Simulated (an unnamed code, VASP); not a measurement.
Ga: VASP beside the unnamed code

The input POSCAR:

```
Ga
1.0
    1.3830000000     -4.0265000000      0.0000000000
    1.3830000000      4.0265000000      0.0000000000
   -0.1174474948      0.0000000000      3.3299294416
Ga
2
Direct
    0.1310000000      0.8690000000      0.7500000000
    0.8690000000      0.1310000000      0.2500000000
```

Contents of INCAR.step1:

```
  PREC = Accurate
  ENCUT = 520
  EDIFF = 1E-5
  ISMEAR = -1
  SIGMA = 0.05
  LREAL = F
  LASPH = T
  NELM = 80
  ALGO = Normal
  ISIF = 2
  LWAVE = T
  LCHARG = F
  GGA = PE
  NBANDS = 20
```

The input INCAR.step2:

```
  PREC = Accurate
  ENCUT = 520
  EDIFF = 1E-6
  ISMEAR = -1
  SIGMA = 0.05
  LREAL = F
  LASPH = T
  NELM = 80
  ALGO = Normal
  ISIF = 2
  LWAVE = F
  LCHARG = F
  GGA = PE
  LHFCALC = T
  AEXX = 0.25
  HFSCREEN = 0.3
  PRECFOCK = Normal
  ISTART = 1
  NBANDS = 20
```

Contents of KPOINTS:

```
Automatic mesh
0
Gamma
  5 5 4
```

Contents of input:

```
crystal:
  lattice:
    - [1.383, -4.0265, 0.0]
    - [1.383, 4.0265, 0.0]
    - [-0.1174474948, 0.0, 3.3299294416]
  atoms:
    - { symbol: Ga, position: [0.131, 0.869, 0.75] }
    - { symbol: Ga, position: [0.869, 0.131, 0.25] }
hamiltonian:
  xc: { exchange: pbe, correlation: pbe, exx: { coeff: 0.25, omega: 0.3 } }
  pseudopotentials: { kind: paw }
kpoints:
  mp_grid: { grid: [5, 5, 4] }
  band_path:
    path:
      - [[0.0, 0.0, 0.0], [-0.2794936799, -0.2794936799, 0.0025046701], [-0.2865069778, -0.2865069778, 0.4818696886], [-0.2724803819, -0.2724803819, 0.5231396517], [0.0, 0.0, 0.5], [-0.5, 0.5, 0.5], [-0.7134930222, 0.2865069778, 0.5181303114]]
      - [[-0.7275196181, 0.2724803819, 0.4768603483], [-0.7205063201, 0.2794936799, -0.0025046701], [-0.5, 0.5, 0.0], [0.0, 0.0, 0.0], [-0.5, 0.0, 0.0]]
      - [[-0.5, 0.0, 0.5], [0.0, 0.0, 0.0]]
    npoints: 4
scf:
  occupations: { method: fermi_dirac, width: 0.05 }
  n_extra_bands: 6
output:
  forces: true
  stress: true
  eigenvalues: true
  fatbands: false
```

Alike in both runs: functional PBE-based screened hybrid with 25 % exact exchange with a share of 0.25 of exact exchange and HFSCREEN = 0.3; k mesh 5 × 5 × 4; occupations fermi-dirac, width 0.05 eV; no spin polarisation.

```csv
,VASP,unnamed code
version,VASP 6.6.1,unnamed code
potentials or method,"VASP PAW PBE potentials, release 64 (Ga_d)",unnamed-code PAW
plane-wave cutoff (eV),520,420
valence electrons in the cell,26,26
task,single point,band structure
```

VASP gave:

```
gap on the k mesh at the Fermi level (eV)                     : none
pressure (GPa)                                                : 0.5
traceless stress, the component that is largest in VASP (GPa) : -2.29
rms of the force components (eV/Å)                            : 0.228
```

Q: Which values does the unnamed code return?

A: gap on the k mesh at the Fermi level (eV): none; pressure (GPa): 0.2; traceless stress, the component that is largest in VASP (GPa): -2.30; rms of the force components (eV/Å): 0.228.

VASP's potentials were made for PBE, not for PBE-based screened hybrid with 25 % exact exchange. Atom by atom the forces differ by 0.000 eV/Å (rms over components). A gap of «none» marks a metal or a gap that the smearing closes.

The k mesh is coarse, so the values compare programs but aren't converged.

Cost of the runs:

- unnamed code: 37 s of wall time on 1 NVIDIA H100 GPU, with 2 threads of an AMD EPYC 7R13 (Zen 3).

Each time is that of a single run on a shared host, so it is rough. A run may also have computed things that aren't shown. The unnamed code was a development build. These times show the scale of the cost.
